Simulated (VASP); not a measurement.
**As: single point with PBE**

Crystal: As.

```
CELL_PARAMETERS angstrom
0.00000 2.12951 2.12951
2.12951 0.00000 2.12951
2.12951 2.12951 0.00000
ATOMIC_POSITIONS crystal
As 0.00000 0.00000 0.00000
```

This isn't the form of As at room conditions, which is rhombohedral.

```yaml
Program: VASP 6.6.1
Task: single point
Functional: PBE
Potentials_or_basis: VASP PAW PBE potentials, release 64 (As)
Cutoff: 500 eV
k_mesh: 14 × 14 × 14
Occupations: fermi-dirac, width 0.1 eV
Spin: no spin polarisation
Dipole_correction: no
Further_INCAR_settings: ALGO = Normal; EDIFF = 1e-06; NBANDS = 8
```

```json
{
  "Pressure": "0.0 GPa",
  "Band gap on the k mesh": "zero (an odd number of electrons rules out a gap without spin polarisation)"
}
```

Levels at points of the mesh, in eV from the Fermi level:
```tsv
k point	band 1	band 2	band 3	band 4	band 5	band 6
(0.00, 0.00, 0.00)	-15.09	5.58	5.58	5.58	12.24	12.24
(0.50, 0.00, 0.00)	-10.76	-6.72	3.90	3.90	9.58	11.18
(0.50, 0.50, 0.00)	-8.94	-5.64	0.46	0.46	4.95	5.60
```

It took 10 s on 1 thread of Intel(R) Xeon(R) Processor (Emerald Rapids), on a shared host, peak memory 0.14 GiB.

Caveat: an odd number of electrons without spin polarisation forces a metal; a magnetic or distorted state may lie lower.
